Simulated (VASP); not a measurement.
# SiTe2 (1T sheet): single point with PBE

SiTe2 (1T sheet), a slab with vacuum:

```
Si Te
1.0
     3.79389    0.00000    0.00000
    -1.89695    3.28561    0.00000
     0.00000    0.00000   29.17961
Si Te
1 2
Direct
  0.33333 0.66667 0.30843
  0.66667 0.33333 0.36412
  0.00000 0.00000 0.25275
```

```json
{
 "Program": "VASP 6.6.1",
 "Task": "single point",
 "Functional": "PBE",
 "Potentials or basis": "VASP PAW PBE potentials, release 64 (Si, Te)",
 "Cutoff": "520 eV",
 "k mesh": "12 × 12 × 1",
 "Occupations": "gaussian, width 0.1 eV",
 "Spin": "no spin polarisation",
 "Dipole correction": "yes",
 "Further INCAR settings": "ALGO = Normal; EDIFF = 1e-06; NBANDS = 15"
}
```

```json
{
  "Largest force": "0.019 eV/Å",
  "Band gap on the k mesh": "zero (band 8 reaches -2.13 eV, above the bottom of band 9 at -2.77 eV)"
}
```

Forces in eV/Å, atoms in the order of the input:
```
Si   0.000  0.000  0.000
Te   0.000  0.000  0.019
Te   0.000  0.000 -0.019
```

Levels at points of the mesh, in eV from the Fermi level:
| k point | band 6 | band 7 | band 8 | band 9 | band 10 | band 11 |
| --- | --- | --- | --- | --- | --- | --- |
| (0.00, 0.00, 0.00) | -0.60 | 0.00 | 0.00 | 1.27 | 3.01 | 3.22 |
| (0.50, 0.00, 0.00) | -2.75 | -1.47 | -0.53 | -0.48 | 2.86 | 3.68 |

Run time: 3.7 min on 1 thread of Intel Xeon 6975P-C, on a shared host, peak memory 0.49 GiB.

Caveat: spin-orbit coupling is left out, which moves the levels of the heavy elements.
